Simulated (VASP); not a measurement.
Wanted: the native input for a VASP 6.6.1 run.

```
Task                   : relaxation of cell and atoms
Functional             : PBE
Potentials or basis    : VASP PAW PBE potentials, release 64 (Al, Co)
Cutoff                 : 600 eV
k mesh                 : 6 × 6 × 6
Occupations            : gaussian, width 0.1 eV
Spin                   : no spin polarisation
Dipole correction      : no
Further INCAR settings : ALGO = Normal; EDIFF = 1e-06; IBRION = 2; EDIFFG = -0.04; NSW = 90; ISIF = 3
```

The structure of Al2Co lies in POSCAR:

```
Al2Co
1.0
   -2.0274367977      2.0274367977      5.0961779904
    2.0274367977     -2.0274367977      5.0961779904
    2.0274367977      2.0274367977     -5.0961779904
Al Co
4 2
Direct
    0.2066000000      0.2066000000      0.0000000000
    0.9566000000      0.4566000000      0.5000000000
    0.5434000000      0.0434000000      0.5000000000
    0.7934000000      0.7934000000      0.0000000000
    0.0000000000      0.0000000000      0.0000000000
    0.7500000000      0.2500000000      0.5000000000
```

These files were run (other wordings do the same):

INCAR

```
SYSTEM = Al2Co
PREC = Accurate
ENCUT = 600
EDIFF = 1E-6
ISMEAR = 0
SIGMA = 0.1
LREAL = .FALSE.
LASPH = .TRUE.
NELM = 80
ALGO = Normal
ISIF = 3
LWAVE = .FALSE.
LCHARG = .FALSE.
GGA = PE
IBRION = 2
NSW = 90
EDIFFG = -0.04
```

KPOINTS

```
Automatic mesh
0
G
  6 6 6
  0 0 0
```

Potentials or basis: VASP PAW PBE potentials, release 64 (Al, Co).

Run with:

```console
$ cat potpaw_PBE.64/Al/POTCAR potpaw_PBE.64/Co/POTCAR > POTCAR
$ mpirun -np 1 vasp_std > vasp.out
```

Results of the run:

| Item | Value |
| --- | --- |
| Relaxed volume | 15.36 Å³/atom |
| Relaxed cell | a = 5.367 Å, b = 5.367 Å, c = 5.367 Å, α = 128.45°, β = 128.45°, γ = 75.90° |
| Space group after relaxing (to 0.1 Å) | I4_1/amd (No. 141) |
| Energy gained by relaxing | 617.1 meV/atom |
| Ionic steps | 36 |
| Pressure after relaxing | 0.2 GPa |
| Largest force after relaxing | 0.013 eV/Å |
| Band gap on the k mesh | zero (bands 15 and 16 overlap by 1.14 eV) |

Caveat: the run has no spin polarisation.

Run time: 18 min on 1 thread of Intel(R) Xeon(R) 6975P-C (Granite Rapids), on a shared host, peak memory 0.38 GiB.
